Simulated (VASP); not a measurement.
Here is a VASP 6.6.1 calculation.

INCAR

```
PREC = Accurate
ENCUT = 520
EDIFF = 1E-6
ISMEAR = 0
SIGMA = 0.1
LREAL = False
LASPH = True
NELM = 100
ALGO = Normal
ISIF = 2
LWAVE = False
LCHARG = True
GGA = PE
LELF = True
LVHAR = True
NBANDS = 26
```

File KPOINTS:

```
regular mesh
0
Gamma
  4 4 4
```

File POSCAR:

```
In2SbAs
1.0
    4.5326092000      0.0000000000      0.0000000000
    0.0000000000      4.5326092000      0.0000000000
    0.0000000000      0.0000000000      6.4173243000
In Sb As
2 1 1
Direct
    0.5000000000      0.0000000000      0.7664570000
    0.0000000000      0.5000000000      0.2335430000
    0.0000000000      0.0000000000      0.5000000000
    0.5000000000      0.5000000000      0.0000000000
```

Potentials or basis: VASP PAW PBE potentials, release 64 (In_d, Sb, As).

The run is started by

```console
$ cat potpaw_PBE.64/In_d/POTCAR potpaw_PBE.64/Sb/POTCAR potpaw_PBE.64/As/POTCAR > POTCAR
$ mpirun -np 1 vasp_std > vasp.out
```

Question: Predict the largest force.

Answer: 0.008 eV/Å.

Question: What does it give for the band gap on the k mesh?

Answer: Zero (filled and empty bands touch).

Question: What does it give for the pressure?

Answer: 0.2 GPa.

Forces in eV/Å, atoms in the order of the input:
```
In   0.000  0.000  0.008
In   0.000  0.000 -0.008
Sb   0.000  0.000  0.000
As   0.000  0.000  0.000
```

Caveat: spin-orbit coupling is left out, which moves the levels of the heavy elements.

Timing: the PBE single point behind this (4 atoms in its input) took 38 s on one MPI rank of AMD EPYC 9R45 (Zen 5). The host was shared with other jobs, which can slow a run.
